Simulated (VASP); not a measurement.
# Al14SiO24 (a cell with a defect) in VASP: notebook

The runs below take Al14SiO24 (a cell with a defect) through single point, with PBE, LDA.

All numbers are computed with VASP 6.6.1; they aren't measurements. Logs are shortened: lines on timing, memory, paths and dates and some standing lists are left out, and cuts for length are marked.

### 1 The cell of the first run

The cell holds a defect, 39 atoms: a = 5.181 Å, b = 10.361 Å, c = 10.361 Å, α = 55.29°, β = 55.29°, γ = 55.29°.

### 2 Single point, PBE

The input, INCAR:

```
  PREC = Accurate
  ENCUT = 520
  EDIFF = 1E-6
  ISMEAR = -1
  SIGMA = 0.01
  LREAL = Auto
  LASPH = True
  NELM = 120
  ALGO = Normal
  ISIF = 2
  LWAVE = False
  LCHARG = False
  GGA = PE
  NBANDS = 120
  NELECT = 192.0
  GGA_COMPAT = False
```

The input, KPOINTS:

```
regular mesh
0
Gamma
  1 1 1
```

The input, POSCAR:

```
Al14SiO24
1.0
    2.4039417622      1.3879164235      4.3742070937
   -4.8078835245      2.7758328471      8.7484141875
    0.0000000000     -5.5516656942      8.7484141875
Si Al O
1 14 24
Direct
    0.6532796589      0.3300643340      0.3380172494
    0.1479853458      0.0761947574      0.0719399753
    0.3515993564      0.1731678779      0.1743649302
    0.6465359547      0.3272912988      0.8192380373
    0.8422948851      0.4291650004      0.9283550469
    0.1459131919      0.0942884207      0.5605317191
    0.3587306618      0.1754089811      0.6716735691
    0.6500202346      0.8179462258      0.3264678296
    0.8491887626      0.9240050266      0.4286404094
    0.1161489400      0.5624408081      0.1014180143
    0.3359739055      0.6783733984      0.1756027326
    0.6503269991      0.8239646691      0.8233855669
    0.8623974575      0.9231275924      0.9225887048
    0.1897556229      0.5632462858      0.5665800630
    0.3546871691      0.6714965718      0.6823832009
    0.4445764636      0.0276558936      0.3733834340
    0.9376916815      0.1274952367      0.2811091512
    0.0423142743      0.3663845086      0.2162842616
    0.7490322321      0.2201458576      0.0273564524
    0.3067126959      0.2674521551      0.4657214678
    0.5561784894      0.4600265732      0.1374933824
    0.4456196838      0.0298223213      0.8729150456
    0.9452009674      0.1280238860      0.7728985508
    0.0554130372      0.3746624015      0.7227866895
    0.7526896873      0.2148651405      0.5250915407
    0.2489858201      0.2754974990      0.9700365407
    0.5251762944      0.4790346419      0.6419121828
    0.4307166746      0.5244073719      0.3689942908
    0.9442417130      0.6428905906      0.2618629573
    0.0583293544      0.8799245121      0.2213486398
    0.7438763925      0.7223210192      0.0302046873
    0.2502096432      0.7776059425      0.4710617218
    0.5563765329      0.9743698572      0.1224833139
    0.4333909986      0.5279491556      0.8884099217
    0.9304271878      0.6265079020      0.7859847941
    0.0581365544      0.8766780874      0.7203936585
    0.7571051863      0.7200671356      0.5282554606
    0.2555394757      0.7840663118      0.9670173550
    0.5583654761      0.9653147848      0.6278562117
```

Potentials or basis: VASP PAW PBE potentials, release 64 (Si, Al, O).

On the command line:

```console
> cat potpaw_PBE.64/Si/POTCAR potpaw_PBE.64/Al/POTCAR potpaw_PBE.64/O/POTCAR > POTCAR
> mpirun -np 1 vasp_gam > vasp.out
```

OUTCAR:

```text
PREC = Accurate
   ENCUT = 520
   EDIFF = 1E-6
   ISMEAR = -1
   LREAL = Auto
   LASPH = True
   NELM = 120
   ISIF = 2
   GGA = PE
   NELECT = 192.0

 ion  position               nearest neighbor table
   1  0.653  0.330  0.338-  20 1.74  28 1.78  18 1.80  25 1.80  21 1.90  17 1.96   7 2.70  11 2.84
                             3 2.84
   2  0.148  0.076  0.072-  30 1.85  19 1.87  22 1.88  26 1.94  33 1.99  17 2.03   3 2.64   5 2.83
                             9 2.86  13 2.86   3 3.27  11 3.27   7 3.27
   3  0.352  0.173  0.174-  18 1.82  16 1.88  19 1.88  33 1.94  17 1.98  26 1.99   2 2.64   1 2.84
                             4 2.85   8 2.85   6 3.20  10 3.21   2 3.27
   4  0.647  0.327  0.819-  27 1.77  23 1.88  26 1.90  24 1.99  19 2.02  34 2.06   5 2.70  15 2.75
                             3 2.85   7 2.85   5 3.28  13 3.30
   5  0.842  0.429  0.928-  35 1.85  21 1.89  26 1.90  34 1.94  24 2.01  19 2.02   4 2.70   2 2.83
                            14 2.91  10 2.91  12 3.23   4 3.28
   6  0.146  0.094  0.561-  25 1.81  16 1.88  20 1.91  23 1.98  36 2.02  39 2.05   7 2.62   9 2.83
                            13 2.91   3 3.20   7 3.24
   7  0.359  0.175  0.672-  25 1.83  22 1.88  20 1.89  24 1.90  23 2.00  39 2.01   6 2.62   1 2.70
                            12 2.82   4 2.85  14 3.19   6 3.24   2 3.27
   8  0.650  0.818  0.326-  29 1.77  32 1.86  33 1.92  37 1.99  16 2.02  30 2.05   9 2.69  11 2.75
                            15 2.84   3 2.85   9 3.27  13 3.29
   9  0.849  0.924  0.429-  39 1.86  32 1.87  17 1.90  37 1.97  30 1.97  16 1.99   8 2.69   6 2.83
                             2 2.86  14 2.90  12 3.23   8 3.27
  10  0.116  0.562  0.101-  29 1.82  18 1.82  31 1.90  34 1.95  21 2.06  38 2.20  11 2.63  13 2.90
                             5 2.91   3 3.21  11 3.22
  11  0.336  0.678  0.176-  28 1.84  29 1.86  30 1.89  31 1.91  38 1.96  21 2.03  10 2.63   8 2.75
                            12 2.83   1 2.84  10 3.22  14 3.23   2 3.27
  12  0.650  0.824  0.823-  35 1.82  38 1.83  39 1.84  31 1.99  36 2.00  22 2.00  13 2.66   7 2.82
                            15 2.82  11 2.83  13 3.23   5 3.23   9 3.23
  13  0.862  0.923  0.923-  38 1.85  23 1.90  33 1.91  36 1.96  31 2.00  22 2.01  12 2.66   2 2.86
                            10 2.90   6 2.91  12 3.23   8 3.29   4 3.30
  14  0.190  0.563  0.567-  28 1.84  27 1.85  24 1.89  32 1.99  37 1.99  35 2.15  15 2.69   9 2.90
                             5 2.91   7 3.19  11 3.23
  15  0.355  0.671  0.682-  27 1.86  36 1.89  34 1.90  37 1.91  35 2.03  32 2.06  14 2.69   4 2.75
                            12 2.82   8 2.84
  16  0.445  0.028  0.373-   3 1.88   6 1.88   9 1.99   8 2.02
  17  0.938  0.127  0.281-   9 1.90   1 1.96   3 1.98   2 2.03
  18  0.042  0.366  0.216-   1 1.80  10 1.82   3 1.82
  19  0.749  0.220  0.027-   2 1.87   3 1.88   4 2.02   5 2.02
  20  0.307  0.267  0.466-   1 1.74   7 1.89   6 1.91
  21  0.556  0.460  0.137-   5 1.89   1 1.90  11 2.03  10 2.06
  22  0.446  0.030  0.873-   2 1.88   7 1.88  12 2.00  13 2.01
  23  0.945  0.128  0.773-   4 1.88  13 1.90   6 1.98   7 2.00
  24  0.055  0.375  0.723-  14 1.89   7 1.90   4 1.99   5 2.01
  25  0.753  0.215  0.525-   1 1.80   6 1.81   7 1.83
  26  0.249  0.275  0.970-   5 1.90   4 1.90   2 1.94   3 1.99
  27  0.525  0.479  0.642-   4 1.77  14 1.85  15 1.86
  28  0.431  0.524  0.369-   1 1.78  14 1.84  11 1.84
  29  0.944  0.643  0.262-   8 1.77  10 1.82  11 1.86
  30  0.058  0.880  0.221-   2 1.85  11 1.89   9 1.97   8 2.05
  31  0.744  0.722  0.030-  10 1.90  11 1.91  12 1.99  13 2.00
  32  0.250  0.778  0.471-   8 1.86   9 1.87  14 1.99  15 2.06
  33  0.556  0.974  0.122-  13 1.91   8 1.92   3 1.94   2 1.99
  34  0.433  0.528  0.888-  15 1.90   5 1.94  10 1.95   4 2.06
  35  0.930  0.627  0.786-  12 1.82   5 1.85  15 2.03  14 2.15
  36  0.058  0.877  0.720-  15 1.89  13 1.96  12 2.00   6 2.02
  37  0.757  0.720  0.528-  15 1.91   9 1.97  14 1.99   8 1.99
  38  0.256  0.784  0.967-  12 1.83  13 1.85  11 1.96  10 2.20
  39  0.558  0.965  0.628-  12 1.84   9 1.86   7 2.01   6 2.05

  LATTYP: Found a base centered monoclinic cell.
 ALAT       =    14.1357249094
 B/A-ratio  =     0.6802457681
 C/A-ratio  =     0.3664920514
 COS(beta)  =    -0.1016821369

  Lattice vectors:

 A1 = (   7.2118252867,  -1.3879164236,  -4.3742070938)
 A2 = (   2.4039417622,   6.9395821177,  -4.3742070938)
 A3 = (   2.4039417622,   1.3879164235,   4.3742070937)

Analysis of symmetry for initial positions (statically):
=====================================================================
 Subroutine PRICEL returns:
 Original cell was already a primitive cell.

 Routine SETGRP: Setting up the symmetry group for a
 base centered monoclinic supercell.

 Subroutine GETGRP returns: Found  1 space group operations
 (whereof  1 operations were pure point group operations)
[... 119 lines left out ...]
----------------------------------------------------------------------------------------

 KPOINTS: regular mesh

Automatic generation of k-mesh.
 Grid dimensions read from file:
 generate k-points for:    1    1    1

 Generating k-lattice:

  Cartesian coordinates                     Fractional coordinates (reciprocal lattice)
     0.207991728  0.120084080  0.076204287     1.000000000  0.000000000  0.000000000
    -0.103995864  0.060042040  0.038102144     0.000000000  1.000000000 -0.000000000
    -0.000000000 -0.120084080  0.038102144    -0.000000000 -0.000000000  1.000000000

  Length of vectors
     0.251967931  0.125983966  0.125983966

  Shift w.r.t. Gamma in fractional coordinates (k-lattice)
     0.000000000  0.000000000  0.000000000

 Subroutine IBZKPT returns following result:
 ===========================================

 Found      1 irreducible k-points:

 Following reciprocal coordinates:
            Coordinates               Weight
  0.000000  0.000000  0.000000      1.000000
   k-points           NKPTS =      1   k-points in BZ     NKDIM =      1   number of bands    NBANDS=    120
   number of dos      NEDOS =    301   number of ions     NIONS =     39
   total plane-waves  NPLWV = 256000
   dimension x,y,z NGX =    40 NGY =   80 NGZ =   80
   dimension x,y,z NGXF=    80 NGYF=  160 NGZF=  160
   ions per type =               1  14  24
   NGX,Y,Z   is equivalent  to a cutoff of  12.84, 12.84, 12.84 a.u.
   NGXF,Y,Z  is equivalent  to a cutoff of  25.67, 25.67, 25.67 a.u.
 SYSTEM =  unknown system
   PREC   = accura    normal or accurate (medium, high low for compatibility)
   ISTART =      0    job   : 0-new  1-cont  2-samecut
   ICHARG =      2    charge: 1-file 2-atom 10-const
   ISPIN  =      1    spin polarized calculation?
   LNONCOLLINEAR =      F non collinear calculations
   LSORBIT =      F    spin-orbit coupling
   LASPH  =      T    aspherical Exc in radial PAW
   ENCUT  =  520.0 eV  38.22 Ry    6.18 a.u.   9.63 19.27 19.27*2*pi/ulx,y,z
   NELM   =    120;   NELMIN=  2; NELMDL= -5     # of ELM steps
   EDIFF  = 0.1E-05   stopping-criterion for ELM
   LREAL  =      T    real-space projection
   EDIFFG = 0.1E-04   stopping-criterion for IOM
   NSW    =      0    number of steps for IOM
   IBRION =     -1    ionic relax: 0-MD 1-quasi-New 2-CG
   NFREE  =      0    steps in history (QN), initial steepest desc. (CG)
   ISIF   =      2    stress and relaxation
   ISYM   =      2    0-nonsym 1-usesym 2-fastsym
   POTIM  = 0.5000    time-step for ionic-motion
   TEBEG  =    0.0;   TEEND  =   0.0 temperature during run
   PSTRESS=    0.0 pullay stress
   NELECT =     192.0000    total number of electrons
   NUPDOWN=      -1.0000    fix difference up-down
   EMIN   =  10.00;   EMAX   =-10.00  energy-range for DOS
   EFERMI =   0.00;   METHOD = LEGACY
   ISMEAR =    -1;   SIGMA  =   0.01  broadening in eV -4-tet -1-fermi 0-gaus
   EFERMI_NEDOS =   21; number of points for ismear=-14 and -15
   IALGO  =     38    algorithm
   IMIX   =      4    mixing-type and parameters
     AMIX     =   0.40;   BMIX     =  1.00
     AMIX_MAG =   1.60;   BMIX_MAG =  1.00
  volume/ion in A,a.u.               =       8.98        60.61
  Fermi-wavevector in a.u.,A,eV,Ry     =   1.339808  2.531870 24.423627  1.795086
  Thomas-Fermi vector in A             =   2.468171
   LORBIT       =      0    0 simple, 1 ext, 2 COOP (PROOUT), +10 PAW based schemes
   GGA     = PE    functional components
   LHFCALC =     F    Hartree Fock is set to
   AEXX    =    0.0000 exact exchange contribution
   IVDW    =     0    specifies the selected vdW correction
   LEPSILON=     F    determine dielectric tensor
   LRPA    =     F    only Hartree local field effects (RPA)
 non-spin polarized calculation
  energy-cutoff  :      520.00
  volume of cell :      350.27
 maximum number of plane-waves:      4692
 NGX is ok and might be reduce to    40

 number of electron     192.0000003 magnetization

 Free energy of the ion-electron system (eV)
  ---------------------------------------------------
  ext. energy  EPLUGINS =         0.00000000
  ---------------------------------------------------
  free energy    TOTEN  =      -272.71679280 eV

  energy without entropy =     -272.71679280  energy(sigma->0) =     -272.71679280

 E-fermi :   6.3414     XC(G=0): -11.4180

 val. band max:        6.0951944531   @ k =   0.0000   0.0000   0.0000
 cond. band min:      11.1312979087   @ k =   0.0000   0.0000   0.0000
 fundamental gap:      5.0361034556
 Fermi energy:         6.3414351174

 k-point     1 :       0.0000    0.0000    0.0000
  band No.  band energies     occupation
      1     -13.7859      2.00000
      2     -12.8114      2.00000
      3     -12.6844      2.00000
      4     -12.6704      2.00000
      5     -12.5632      2.00000
      6     -12.4692      2.00000
[... 100 lines left out ...]
    107      14.8308      0.00000
    108      14.9552      0.00000
 [bands above 108 left out]

------------------------ aborting loop because EDIFF is reached ----------------------------------------

  FORCE on cell =-STRESS in cart. coord.  units (eV):
  Direction    XX          YY          ZZ          XY          YZ          ZX
  --------------------------------------------------------------------------------------
  -------------------------------------------------------------------------------------
  Total       18.8440660     20.5179771     25.3786372     -3.9723209      0.3552005      0.1774593
  in kB       86.1960492     93.8528110    116.0863190    -18.1700898      1.6247493      0.8117299
  external PRESSURE =      98.7117264 kB  Pullay stress =       0.0000000 kB

 VOLUME and BASIS-vectors are now :
 -----------------------------------------------------------------------------
  energy-cutoff  :      520.00
  volume of cell :      350.27
      direct lattice vectors                 reciprocal lattice vectors
     2.403941762  1.387916424  4.374207094     0.207991728  0.120084080  0.076204287
    -4.807883525  2.775832847  8.748414187    -0.103995864  0.060042040  0.038102144
     0.000000000 -5.551665694  8.748414187    -0.000000000 -0.120084080  0.038102144

 POSITION                                       TOTAL-FORCE (eV/Angst)
 -----------------------------------------------------------------------------------
     -0.01646     -0.05366      8.70223        -0.016821     -0.071989     -0.061007
     -0.01059      0.01751      1.94326        -0.093767      0.052669     -0.036694
      0.01265      0.00066      4.57833        -0.020253      0.076465      0.033550
     -0.01934     -2.74229     12.85840         0.013097     -0.053131     -0.021707
     -0.03855     -2.79359     15.56052         0.047425     -0.037390      0.039463
     -0.10256     -2.64764      6.36689        -0.175784      0.075230     -0.025778
[... 31 lines left out ...]
     -3.15540     -2.83745     16.43699        -0.435449      0.661702      0.009268
     -3.29884     -0.03113     16.38013        -0.208972      0.424419     -0.041535
 -----------------------------------------------------------------------------------
    total drift:                               -0.001776      0.002934      0.008178

  FREE ENERGIE OF THE ION-ELECTRON SYSTEM (eV)
  ---------------------------------------------------
  free  energy   TOTEN  =      -272.7167928001 eV

  energy  without entropy=     -272.7167928000  energy(sigma->0) =     -272.71679280
```

Wall time 2.7 min (1 thread of Intel Xeon (Emerald Rapids), shared host); peak memory 0.52 GiB.

Results:

```yaml
Free_energy: -272.7168 eV
Largest_force: 0.803 eV/Å
```

Forces on the atoms (eV/Å):
```
Si  -0.017 -0.072 -0.061
Al  -0.094  0.053 -0.037
Al  -0.020  0.076  0.034
Al   0.013 -0.053 -0.022
Al   0.047 -0.037  0.039
Al  -0.176  0.075 -0.026
Al  -0.025  0.116  0.029
Al  -0.025 -0.133 -0.035
Al   0.093 -0.059  0.055
Al  -0.020  0.018 -0.029
Al   0.066  0.050  0.083
Al  -0.001 -0.062 -0.035
Al   0.094 -0.047  0.046
Al  -0.012  0.054 -0.018
Al   0.017  0.090  0.024
O    0.200 -0.394  0.033
O   -0.211  0.397  0.037
O    0.340 -0.415 -0.100
O    0.373 -0.695 -0.002
O   -0.161  0.572  0.031
O   -0.316  0.506 -0.032
O    0.211 -0.382  0.040
O   -0.226  0.416 -0.002
O    0.296 -0.416 -0.093
O    0.406 -0.671  0.058
O   -0.360  0.661 -0.014
O   -0.387  0.365  0.038
O    0.063 -0.215  0.006
O   -0.110  0.163  0.005
O    0.220 -0.397 -0.023
O    0.388 -0.640 -0.003
O   -0.399  0.697  0.001
O   -0.202  0.410 -0.046
O    0.227 -0.383  0.053
O   -0.213  0.357  0.026
O    0.246 -0.439 -0.028
O    0.317 -0.651 -0.003
O   -0.435  0.662  0.009
O   -0.209  0.424 -0.042
```

Caveat: the k points lie up to 1.22 Å⁻¹ apart, too coarse for converged energies, forces and pressures; the cell carries a net charge on a neutralising background, which shifts energy and pressure; the cell is charged against a uniform background, so pressure and absolute levels hang on convention.

### 3 Single point, LDA

The input, INCAR:

```
SYSTEM = Al14SiO24
ALGO     = Normal         ! electronic algorithm
EDIFF    = 1E-6           ! SCF threshold, eV
ENCUT    = 520            ! plane-wave cutoff, eV
GGA_COMPAT= .FALSE.      
ISIF     = 2              ! what is computed and relaxed
ISMEAR   = -1             ! smearing method
LASPH    = .TRUE.         ! aspherical terms in the spheres
LCHARG   = .FALSE.        ! write CHGCAR
LREAL    = Auto         
LWAVE    = .FALSE.        ! write WAVECAR
NBANDS   = 120            ! bands
NELM     = 120            ! most SCF steps
PREC     = Accurate       ! precision mode
SIGMA    = 0.01           ! smearing width, eV
```

The input, KPOINTS:

```
Automatic mesh
0
Gamma
  1 1 1
  0.25 0.25 0.25
```

The input, POSCAR:

```
Al14SiO24
1.0
    2.4039417622      1.3879164235      4.3742070937
   -4.8078835245      2.7758328471      8.7484141875
    0.0000000000     -5.5516656942      8.7484141875
Si Al O
1 14 24
Direct
    0.6608628913      0.3292309501      0.3306945380
    0.1497102135      0.0754374997      0.0711916125
    0.3541144081      0.1746322920      0.1738508056
    0.6490676210      0.3244311852      0.8227581709
    0.8471662086      0.4259353148      0.9291973264
    0.1410646762      0.0897497406      0.5634467098
    0.3532077398      0.1757448570      0.6749189342
    0.6411424758      0.8251425128      0.3269550955
    0.8495684775      0.9263595147      0.4275064868
    0.1307099507      0.5625718340      0.0921461302
    0.3430946385      0.6819061784      0.1722864522
    0.6510904503      0.8269393052      0.8214512384
    0.8576552287      0.9262016114      0.9229099681
    0.1729991150      0.5680785458      0.5665269697
    0.3552104175      0.6758688917      0.6815037005
    0.4431027584      0.0284802712      0.3739344471
    0.9344327953      0.1316712031      0.2810838178
    0.0416280005      0.3699928913      0.2149474265
    0.7507825448      0.2207516083      0.0274217502
    0.3056459639      0.2693348932      0.4627697845
    0.5565962353      0.4610115919      0.1367048241
    0.4455450006      0.0281282430      0.8735777558
    0.9447253631      0.1291124769      0.7713168462
    0.0536199527      0.3760385251      0.7212133162
    0.7476463593      0.2172237990      0.5223831318
    0.2524260004      0.2752319165      0.9690815962
    0.5163742931      0.4789313922      0.6431938436
    0.4214477643      0.5233329867      0.3696972712
    0.9427072898      0.6461356761      0.2591651999
    0.0579624094      0.8797511644      0.2217380349
    0.7483386630      0.7213561467      0.0307203696
    0.2486029907      0.7773838931      0.4718900642
    0.5550598880      0.9746652273      0.1233724017
    0.4404744325      0.5279159142      0.8841521572
    0.9370834128      0.6245177931      0.7870791117
    0.0573225636      0.8775803419      0.7207801926
    0.7561717409      0.7198228438      0.5278614116
    0.2541791957      0.7794263355      0.9690754389
    0.5572452057      0.9688528579      0.6264791275
```

Potentials or basis: VASP PAW LDA potentials, release 64 (Si, Al, O).

On the command line:

```console
> cat potpaw_LDA.64/Si/POTCAR potpaw_LDA.64/Al/POTCAR potpaw_LDA.64/O/POTCAR > POTCAR
> mpirun -np 1 vasp_std > vasp.out
```

Wall time 5.1 min (1 thread of Intel Xeon 8481C, shared host); peak memory 0.44 GiB.

The run converged. Its results:

* Free energy: -317.9579 eV
* Pressure: -11.6 GPa
* Largest force: 0.358 eV/Å

Forces on the atoms (eV/Å):
```
Si  -0.012  0.000  0.076
Al   0.006  0.005  0.012
Al   0.013 -0.012 -0.008
Al  -0.011  0.031 -0.007
Al  -0.021  0.010 -0.021
Al  -0.044  0.013  0.004
Al  -0.051  0.022  0.002
Al   0.040 -0.009 -0.008
Al   0.034  0.025 -0.044
Al  -0.047 -0.058  0.023
Al  -0.003 -0.030 -0.026
Al   0.023 -0.051  0.036
Al   0.025 -0.010 -0.027
Al   0.047  0.024  0.021
Al   0.019  0.004 -0.051
O    0.097  0.011  0.008
O    0.009  0.058  0.037
O    0.000 -0.004 -0.190
O   -0.043  0.086  0.004
O    0.317 -0.095  0.135
O   -0.035  0.003  0.045
O    0.080  0.010 -0.006
O    0.074  0.061  0.023
O   -0.035 -0.098  0.006
O    0.019 -0.006 -0.177
O    0.038 -0.097 -0.005
O   -0.250 -0.204  0.111
O    0.016  0.010 -0.155
O   -0.016  0.291  0.106
O   -0.065 -0.068  0.006
O   -0.059  0.079 -0.013
O   -0.001 -0.072  0.000
O   -0.115 -0.003  0.000
O    0.106  0.009 -0.003
O    0.048  0.091  0.010
O   -0.053 -0.084  0.001
O   -0.083  0.085  0.035
O    0.029 -0.055  0.058
O   -0.094  0.029 -0.019
```

Stress tensor (GPa, compression positive):
```
-11.89   0.05  -0.50
  0.05 -13.11  -0.04
 -0.50  -0.04  -9.75
```

Levels at points of the mesh, in eV from the Fermi level:
```
           k point  band 91  band 92  band 93  band 94  band 95  band 96  band 97  band 98  band 99  band 100
(0.25, 0.25, 0.25)    -0.47    -0.38    -0.23    -0.11    -0.03     0.03     6.44     8.37     8.77      8.80
```

Caveat: the k points lie up to 1.22 Å⁻¹ apart, too coarse for converged energies, forces and pressures.

[end of part 1 of 2]
